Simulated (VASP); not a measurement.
# SnO2 (P4_2/mnm) in VASP: notebook, part 2 of 2

VASP 6.6.1. Earlier steps stand in the parts before.

## (3) Single point, r2SCAN (strain -0.040 along x and y, +0.080 along z)

Contents of POSCAR:

```
SnO2
1.0
    4.5698078168      0.0000000000      0.0000000000
    0.0000000000      4.5698078168      0.0000000000
    0.0000000000      0.0000000000      3.4566103066
Sn O
2 4
Direct
    0.0000000000      0.0000000000      0.0000000000
    0.5000000000      0.5000000000      0.5000000000
    0.3058934984      0.3058934984      0.0000000000
    0.1941065016      0.8058934984      0.5000000000
    0.6941065016      0.6941065016      0.0000000000
    0.8058934984      0.1941065016      0.5000000000
```

Contents of INCAR.step1:

```
  ALGO = Normal
  EDIFF = 1E-4
  ENCUT = 520
  GGA = PE
  ISMEAR = 0
  LASPH = True
  LCHARG = False
  LREAL = False
  LWAVE = True
  NBANDS = 35
  NELM = 60
  PREC = Accurate
  SIGMA = 0.05
```

Contents of INCAR.step2:

```
  ALGO = Normal
  EDIFF = 1E-6
  ENCUT = 520
  ISIF = 2
  ISMEAR = 0
  ISTART = 1
  LASPH = True
  LCHARG = True
  LELF = True
  LMIXTAU = True
  LREAL = False
  LVHAR = True
  LWAVE = False
  METAGGA = R2SCAN
  NBANDS = 35
  NELM = 60
  PREC = Accurate
  SIGMA = 0.05
```

Contents of KPOINTS:

```
k-points
0
Gamma
  6 6 8
```

Potentials or basis: VASP PAW PBE potentials, release 64 (Sn_d, O).

On the command line:

```sh
$ cat potpaw_PBE.64/Sn_d/POTCAR potpaw_PBE.64/O/POTCAR > POTCAR
$ cp INCAR.step1 INCAR
$ mpirun -np 1 vasp_std > vasp.out
$ cp INCAR.step2 INCAR
$ mpirun -np 1 vasp_std > vasp.out
```

OUTCAR:

```text
EDIFF = 1E-6
   ENCUT = 520
   ISIF = 2
   ISMEAR = 0
   ISTART = 1
   LASPH = True
   LREAL = False
   METAGGA = R2SCAN
   NELM = 60
   PREC = Accurate

 ion  position               nearest neighbor table
   1  0.000  0.000  0.000-   3 1.98   5 1.98   4 2.14   6 2.14   4 2.14   6 2.14   2 3.66   2 3.66
                             2 3.66   2 3.66   2 3.66   2 3.66   2 3.66   2 3.66
   2  0.500  0.500  0.500-   4 1.98   6 1.98   5 2.14   3 2.14   3 2.14   5 2.14   1 3.66   1 3.66
                             1 3.66   1 3.66   1 3.66   1 3.66   1 3.66   1 3.66
   3  0.306  0.306  0.000-   1 1.98   2 2.14   2 2.14
   4  0.194  0.806  0.500-   2 1.98   1 2.14   1 2.14
   5  0.694  0.694  0.000-   1 1.98   2 2.14   2 2.14
   6  0.806  0.194  0.500-   2 1.98   1 2.14   1 2.14

  LATTYP: Found a simple tetragonal cell.
 ALAT       =     4.5698078168
 C/A-ratio  =     0.7564016793

  Lattice vectors:

 A1 = (   4.5698078168,   0.0000000000,   0.0000000000)
 A2 = (   0.0000000000,   4.5698078168,   0.0000000000)
 A3 = (   0.0000000000,   0.0000000000,   3.4566103066)

Analysis of symmetry for initial positions (statically):
[... 180 lines left out ...]
  free energy    TOTEN  =       -84.18683111 eV

  energy without entropy =      -84.18683111  energy(sigma->0) =      -84.18683111

 E-fermi :   5.7869     XC(G=0): -12.0375

 val. band max:        5.5839059884   @ k =   0.0000   0.0000   0.0000
 cond. band min:       7.1825146049   @ k =   0.0000   0.0000   0.0000
 fundamental gap:      1.5986086165
 Fermi energy:         5.7869102509

 k-point     1 :       0.0000    0.0000    0.0000
  band No.  band energies     occupation
      1     -16.1071      2.00000
      2     -15.1857      2.00000
      3     -14.9496      2.00000
      4     -14.9027      2.00000
      5     -14.8994      2.00000
      6     -14.8994      2.00000
[... 901 lines left out ...]
     34      18.9526      0.00000
     35      19.2406      0.00000

 [... further k-points ...]
[... 5 lines left out ...]
  --------------------------------------------------------------------------------------
  -------------------------------------------------------------------------------------
  Total        3.5701968      3.5701968     -7.4025315     -0.0000000      0.0000000      0.0000000
  in kB       79.2421866     79.2421866   -164.3026442     -0.0000000      0.0000000      0.0000000
  external PRESSURE =      -1.9394236 kB  Pullay stress =       0.0000000 kB

 VOLUME and BASIS-vectors are now :
 -----------------------------------------------------------------------------
  energy-cutoff  :      520.00
  volume of cell :       72.18
      direct lattice vectors                 reciprocal lattice vectors
     4.569807817  0.000000000  0.000000000     0.218827583  0.000000000  0.000000000
     0.000000000  4.569807817  0.000000000     0.000000000  0.218827583  0.000000000
     0.000000000  0.000000000  3.456610307     0.000000000  0.000000000  0.289300763

 POSITION                                       TOTAL-FORCE (eV/Angst)
 -----------------------------------------------------------------------------------
      0.00000      0.00000      0.00000        -0.000000      0.000000      0.000000
      2.28490      2.28490      1.72831        -0.000000      0.000000      0.000000
      1.39787      1.39787      0.00000         0.330763      0.330763      0.000000
      0.88703      3.68278      1.72831        -0.330763      0.330763      0.000000
      3.17193      3.17193      0.00000        -0.330763     -0.330763     -0.000000
      3.68278      0.88703      1.72831         0.330763     -0.330763     -0.000000
 -----------------------------------------------------------------------------------
    total drift:                                0.000000      0.000000      0.000000

  FREE ENERGIE OF THE ION-ELECTRON SYSTEM (eV)
  ---------------------------------------------------
  free  energy   TOTEN  =       -84.1868311123 eV

  energy  without entropy=      -84.1868311123  energy(sigma->0) =      -84.18683111
```

Wall time 6.3 min (1 thread of Intel Xeon 6975P-C (Granite Rapids), shared host); peak memory 0.25 GiB.

Results:

* Free energy: -84.1868 eV
* Pressure: -0.2 GPa
* Largest force: 0.468 eV/Å
* Band gap on the k mesh: 1.60 eV

Forces on the atoms (eV/Å):
```
Sn   0.000  0.000  0.000
Sn   0.000  0.000  0.000
O    0.331  0.331  0.000
O   -0.331  0.331  0.000
O   -0.331 -0.331  0.000
O    0.331 -0.331  0.000
```

Levels at points of the mesh, in eV from the valence-band top:
| k point | band 22 | band 23 | band 24 | band 25 | band 26 | band 27 | band 28 | band 29 | band 30 | band 31 |
| --- | --- | --- | --- | --- | --- | --- | --- | --- | --- | --- |
| (0.00, 0.00, 0.00) | -1.35 | -1.35 | -0.60 | -0.60 | 0.00 | 1.60 | 5.89 | 6.31 | 6.31 | 10.26 |
| (0.50, 0.00, 0.00) | -1.86 | -1.26 | -1.26 | -0.50 | -0.50 | 4.98 | 4.98 | 7.13 | 7.13 | 12.61 |
| (0.50, 0.50, 0.00) | -2.04 | -1.49 | -1.49 | -0.60 | -0.60 | 5.17 | 5.17 | 7.84 | 7.84 | 12.29 |
| (0.00, 0.00, 0.50) | -2.42 | -1.65 | -1.65 | -1.14 | -1.14 | 6.68 | 6.68 | 10.22 | 10.22 | 10.80 |
| (0.50, 0.00, 0.50) | -1.65 | -0.93 | -0.93 | -0.36 | -0.36 | 7.17 | 7.17 | 9.32 | 9.32 | 10.96 |
| (0.50, 0.50, 0.50) | -1.77 | -0.76 | -0.76 | -0.58 | -0.58 | 5.61 | 5.61 | 9.78 | 9.78 | 10.93 |

Caveat: the cell differs from its parent crystal (strain -0.040 along x and y, +0.080 along z); the stress differs along the axes, from -16 to 8 GPa; the PAW data sets were made with another functional, which shifts forces and pressure a little; spin-orbit coupling is left out, which moves the levels of the heavy elements.

## (4) Single point, r2SCAN (strain +0.040 along x and y, -0.040 along z)

Changes to POSCAR since step 3:

```diff
@@ -2,5 +2,5 @@
 1.0
-    4.5698078168      0.0000000000      0.0000000000
-    0.0000000000      4.5698078168      0.0000000000
-    0.0000000000      0.0000000000      3.4566103066
+    4.9506251348      0.0000000000      0.0000000000
+    0.0000000000      4.9506251348      0.0000000000
+    0.0000000000      0.0000000000      3.0725424948
 Sn O
```

Contents of INCAR.step1:

```
SYSTEM = SnO2
PREC = Accurate
ENCUT = 520
ISMEAR = 0
SIGMA = 0.05
LREAL = .False.
LASPH = .True.
NELM = 80
NBANDS = 35
GGA = PE
ALGO = Normal
EDIFF = 1E-4
LWAVE = .True.
LCHARG = .False.
```

Contents of INCAR.step2:

```
SYSTEM = SnO2
PREC = Accurate
ENCUT = 520
EDIFF = 1E-6
ISMEAR = 0
SIGMA = 0.05
LREAL = .False.
LASPH = .True.
NELM = 80
ALGO = Normal
ISIF = 2
LWAVE = .False.
LCHARG = .False.
METAGGA = R2SCAN
LMIXTAU = .True.
NBANDS = 35
ISTART = 1
```

Contents of KPOINTS:

```
Automatic mesh
0
Gamma
  6 6 8
  0 0 0
```

Potentials or basis: VASP PAW PBE potentials, release 64 (Sn_d, O).

On the command line:

```sh
$ cat potpaw_PBE.64/Sn_d/POTCAR potpaw_PBE.64/O/POTCAR > POTCAR
$ cp INCAR.step1 INCAR
$ mpirun -np 1 vasp_std > vasp.out
$ cp INCAR.step2 INCAR
$ mpirun -np 1 vasp_std > vasp.out
```

OUTCAR:

```text
SYSTEM = SnO2
   PREC = Accurate
   ENCUT = 520
   EDIFF = 1E-6
   ISMEAR = 0
   LREAL = .False.
   LASPH = .True.
   NELM = 80
   ISIF = 2
   METAGGA = R2SCAN
   ISTART = 1

 ion  position               nearest neighbor table
   1  0.000  0.000  0.000-   4 2.05   6 2.05   4 2.05   6 2.05   5 2.14   3 2.14
   2  0.500  0.500  0.500-   3 2.05   5 2.05   3 2.05   5 2.05   4 2.14   6 2.14
   3  0.306  0.306  0.000-   2 2.05   2 2.05   1 2.14
   4  0.194  0.806  0.500-   1 2.05   1 2.05   2 2.14
   5  0.694  0.694  0.000-   2 2.05   2 2.05   1 2.14
[... 1123 lines left out ...]
  -------------------------------------------------------------------------------------
  Total       -4.0121469     -4.0121469      4.2399213      0.0000000      0.0000000      0.0000000
  in kB      -85.3629515    -85.3629515     90.2091094      0.0000000      0.0000000      0.0000000
  external PRESSURE =     -26.8389312 kB  Pullay stress =       0.0000000 kB

 VOLUME and BASIS-vectors are now :
 -----------------------------------------------------------------------------
  energy-cutoff  :      520.00
  volume of cell :       75.30
      direct lattice vectors                 reciprocal lattice vectors
     4.950625135  0.000000000  0.000000000     0.201994692  0.000000000  0.000000000
     0.000000000  4.950625135  0.000000000     0.000000000  0.201994692  0.000000000
     0.000000000  0.000000000  3.072542495     0.000000000  0.000000000  0.325463359

 POSITION                                       TOTAL-FORCE (eV/Angst)
 -----------------------------------------------------------------------------------
      0.00000      0.00000      0.00000         0.000000     -0.000000      0.000000
      2.47531      2.47531      1.53627         0.000000     -0.000000      0.000000
      1.51436      1.51436      0.00000        -0.011106     -0.011106      0.000000
      0.96095      3.98968      1.53627         0.011106     -0.011106      0.000000
      3.43626      3.43626      0.00000         0.011106      0.011106     -0.000000
      3.98968      0.96095      1.53627        -0.011106      0.011106     -0.000000
 -----------------------------------------------------------------------------------
    total drift:                                0.000000     -0.000000     -0.000000

  FREE ENERGIE OF THE ION-ELECTRON SYSTEM (eV)
  ---------------------------------------------------
  free  energy   TOTEN  =       -84.3920448732 eV

  energy  without entropy=      -84.3920448732  energy(sigma->0) =      -84.39204487
```

OUTCAR.step1:

```text
SYSTEM = SnO2
   PREC = Accurate
   ENCUT = 520
   ISMEAR = 0
   LREAL = .False.
   LASPH = .True.
   NELM = 80
[... 1151 lines left out ...]
      0.96095      3.98968      1.53627         0.071525     -0.071525      0.000000
      3.43626      3.43626      0.00000         0.071525      0.071525     -0.000000
      3.98968      0.96095      1.53627        -0.071525      0.071525      0.000000
 -----------------------------------------------------------------------------------
    total drift:                                0.000000     -0.000000     -0.000000

  FREE ENERGIE OF THE ION-ELECTRON SYSTEM (eV)
  ---------------------------------------------------
  free  energy   TOTEN  =       -37.0980576304 eV

  energy  without entropy=      -37.0980576304  energy(sigma->0) =      -37.09805763
```

Run time: 6.5 min. Hardware: 1 thread of Intel Xeon 6975P-C (Granite Rapids), shared host; peak memory 0.26 GiB.

Results:

```
Free energy            : -84.3920 eV
Pressure               : -2.7 GPa
Largest force          : 0.016 eV/Å
Band gap on the k mesh : 1.64 eV
```

Forces on the atoms (eV/Å):
```
Sn   0.000  0.000  0.000
Sn   0.000  0.000  0.000
O   -0.011 -0.011  0.000
O    0.011 -0.011  0.000
O    0.011  0.011  0.000
O   -0.011  0.011  0.000
```

Caveat: the cell differs from its parent crystal (strain +0.040 along x and y, -0.040 along z); the stress differs along the axes, from -9 to 9 GPa; the PAW data sets were made with another functional, which shifts forces and pressure a little; spin-orbit coupling is left out, which moves the levels of the heavy elements.

## (5) Single point, r2SCAN (strain +0.000 along x and y, +0.040 along z)

Changes to POSCAR since step 4:

```diff
@@ -2,5 +2,5 @@
 1.0
-    4.9506251348      0.0000000000      0.0000000000
-    0.0000000000      4.9506251348      0.0000000000
-    0.0000000000      0.0000000000      3.0725424948
+    4.7602164758      0.0000000000      0.0000000000
+    0.0000000000      4.7602164758      0.0000000000
+    0.0000000000      0.0000000000      3.3285877026
 Sn O
```

Contents of INCAR.step1:

```
SYSTEM = SnO2
  ALGO = Normal
  EDIFF = 1E-4
  ENCUT = 520
  GGA = PE
  ISMEAR = 0
  LASPH = .TRUE.
  LCHARG = .FALSE.
  LREAL = .FALSE.
  LWAVE = .TRUE.
  NBANDS = 35
  NELM = 60
  PREC = Accurate
  SIGMA = 0.05
```

Contents of INCAR.step2:

```
SYSTEM = SnO2
  ALGO = Normal
  EDIFF = 1E-6
  ENCUT = 520
  ISIF = 2
  ISMEAR = 0
  ISTART = 1
  LASPH = .TRUE.
  LCHARG = .TRUE.
  LELF = .TRUE.
  LMIXTAU = .TRUE.
  LREAL = .FALSE.
  LVHAR = .TRUE.
  LWAVE = .FALSE.
  METAGGA = R2SCAN
  NBANDS = 35
  NELM = 60
  PREC = Accurate
  SIGMA = 0.05
```

Contents of KPOINTS:

```
k-points
0
G
  6 6 8
  0 0 0
```

On the command line:

```sh
$ cat potpaw_PBE.64/Sn_d/POTCAR potpaw_PBE.64/O/POTCAR > POTCAR
$ cp INCAR.step1 INCAR
$ mpirun -np 1 vasp_std > vasp.out
$ cp INCAR.step2 INCAR
$ mpirun -np 1 vasp_std > vasp.out
```

Wall time 6.2 min (1 thread of Intel Xeon 6975P-C (Granite Rapids), shared host); peak memory 0.26 GiB.

Results (log left out):

```
Free energy            : -84.5095 eV
Pressure               : -8.0 GPa
Largest force          : 0.171 eV/Å
Band gap on the k mesh : 1.21 eV
```

Forces in eV/Å, atoms in the order of the input:
```
Sn   0.000  0.000  0.000
Sn   0.000  0.000  0.000
O    0.121  0.121  0.000
O   -0.121  0.121  0.000
O   -0.121 -0.121  0.000
O    0.121 -0.121  0.000
```

Stress tensor (GPa, compression positive):
```
 -4.73   0.00   0.00
  0.00  -4.73   0.00
  0.00   0.00 -14.40
```

Levels at points of the mesh, in eV from the valence-band top:
| k point | band 22 | band 23 | band 24 | band 25 | band 26 | band 27 | band 28 | band 29 | band 30 | band 31 |
| --- | --- | --- | --- | --- | --- | --- | --- | --- | --- | --- |
| (0.00, 0.00, 0.00) | -1.30 | -1.30 | -0.69 | -0.69 | 0.00 | 1.21 | 6.09 | 6.55 | 6.55 | 10.62 |
| (0.50, 0.00, 0.00) | -1.88 | -1.24 | -1.24 | -0.56 | -0.56 | 4.52 | 4.52 | 7.29 | 7.29 | 11.67 |
| (0.50, 0.50, 0.00) | -1.92 | -1.39 | -1.39 | -0.79 | -0.79 | 4.86 | 4.86 | 7.74 | 7.74 | 11.70 |
| (0.00, 0.00, 0.50) | -2.53 | -1.58 | -1.58 | -1.18 | -1.18 | 6.31 | 6.31 | 10.31 | 10.31 | 10.76 |
| (0.50, 0.00, 0.50) | -1.66 | -1.00 | -1.00 | -0.63 | -0.63 | 6.63 | 6.63 | 8.68 | 8.68 | 11.15 |
| (0.50, 0.50, 0.50) | -2.17 | -0.87 | -0.87 | -0.74 | -0.74 | 5.10 | 5.10 | 9.47 | 9.47 | 11.15 |

Caveat: the cell differs from its parent crystal (strain +0.000 along x and y, +0.040 along z); the stress differs along the axes, from -14 to -5 GPa; the PAW data sets were made with another functional, which shifts forces and pressure a little; spin-orbit coupling is left out, which moves the levels of the heavy elements.

## (6) Single point, r2SCAN (strain +0.080 along x and y, -0.080 along z)

Changes to POSCAR since step 5:

```diff
@@ -2,5 +2,5 @@
 1.0
-    4.7602164758      0.0000000000      0.0000000000
-    0.0000000000      4.7602164758      0.0000000000
-    0.0000000000      0.0000000000      3.3285877026
+    5.1410337939      0.0000000000      0.0000000000
+    0.0000000000      5.1410337939      0.0000000000
+    0.0000000000      0.0000000000      2.9445198908
 Sn O
```

Contents of INCAR.step1:

```
  PREC = Accurate
  ENCUT = 520
  ISMEAR = 0
  SIGMA = 0.05
  LREAL = F
  LASPH = T
  NELM = 100
  NBANDS = 35
  GGA = PE
  ALGO = Normal
  EDIFF = 1E-4
  LWAVE = T
  LCHARG = F
```

Contents of INCAR.step2:

```
  PREC = Accurate
  ENCUT = 520
  EDIFF = 1E-7
  ISMEAR = 0
  SIGMA = 0.05
  LREAL = F
  LASPH = T
  NELM = 100
  ALGO = Normal
  ISIF = 2
  LWAVE = F
  LCHARG = F
  METAGGA = R2SCAN
  LMIXTAU = T
  NBANDS = 35
  ISTART = 1
```

Contents of KPOINTS:

```
Automatic mesh
0
Gamma
  6 6 8
```

Potentials or basis: VASP PAW PBE potentials, release 64 (Sn_d, O).

On the command line:

```sh
$ cat potpaw_PBE.64/Sn_d/POTCAR potpaw_PBE.64/O/POTCAR > POTCAR
$ cp INCAR.step1 INCAR
$ mpirun -np 1 vasp_std > vasp.out
$ cp INCAR.step2 INCAR
$ mpirun -np 1 vasp_std > vasp.out
```

It took 6.8 min on 1 thread of Intel Xeon 6975P-C (Granite Rapids), shared host; peak memory 0.26 GiB.

Results (log left out):

```
Free energy            : -83.6722 eV
Pressure               : -3.4 GPa
Largest force          : 0.213 eV/Å
Band gap on the k mesh : 1.57 eV
```

Forces in eV/Å, atoms in the order of the input:
```
Sn   0.000  0.000  0.000
Sn   0.000  0.000  0.000
O    0.151  0.151  0.000
O   -0.151  0.151  0.000
O   -0.151 -0.151  0.000
O    0.151 -0.151  0.000
```

Stress tensor (GPa, compression positive):
```
-15.11   0.00   0.00
  0.00 -15.11   0.00
  0.00   0.00  20.05
```

Levels at points of the mesh, in eV from the valence-band top:
```tsv
k point	band 24	band 25	band 26	band 27	band 28	band 29
(0.00, 0.00, 0.00)	-0.69	-0.69	0.00	1.57	7.42	7.58
(0.50, 0.00, 0.00)	-0.73	-0.67	-0.67	4.37	4.37	8.73
(0.50, 0.50, 0.00)	-1.06	-0.72	-0.72	5.10	5.10	8.58
(0.00, 0.00, 0.50)	-1.32	-1.08	-1.08	6.16	6.16	9.20
(0.50, 0.00, 0.50)	-1.00	-0.89	-0.89	6.31	6.31	7.33
(0.50, 0.50, 0.50)	-0.92	-0.85	-0.85	4.70	4.70	9.18
```

Caveat: the cell differs from its parent crystal (strain +0.080 along x and y, -0.080 along z); the stress differs along the axes, from -15 to 20 GPa; the PAW data sets were made with another functional, which shifts forces and pressure a little; spin-orbit coupling is left out, which moves the levels of the heavy elements. A k mesh can miss the band edges.

## (7) Overview

```tsv
cell	gap on the mesh (eV)	pressure (GPa)	largest force (eV/Å)
a = 4.951, b = 4.951, c = 2.945 Å, 6 atoms	2.25	9.7	0.51
a = 4.570, b = 4.570, c = 3.457 Å, 6 atoms	1.60	-0.2	0.47
a = 4.951, b = 4.951, c = 3.073 Å, 6 atoms	1.64	-2.7	0.02
a = 4.760, b = 4.760, c = 3.329 Å, 6 atoms	1.21	-8.0	0.17
a = 5.141, b = 5.141, c = 2.945 Å, 6 atoms	1.57	-3.4	0.21
```

Alike in all rows: task single point; level r2SCAN; potentials or basis VASP PAW PBE potentials, release 64 (Sn_d, O); no spin polarisation; k mesh 6 × 6 × 8; cutoff (eV) 520; smearing gaussian 0.05 eV.

Caveats: the PAW data sets were made with another functional, which shifts forces and pressure a little; spin-orbit coupling is left out, which moves the levels of the heavy elements; the stress differs along the axes, from -2 to 33 GPa (at least some runs); the stress differs along the axes, from -16 to 8 GPa (at least some runs); the stress differs along the axes, from -9 to 9 GPa (at least some runs); the stress differs along the axes, from -14 to -5 GPa (at least some runs); the stress differs along the axes, from -15 to 20 GPa (at least some runs).

Total energies depend on the potentials used, so only differences within one code and one set of settings carry meaning.
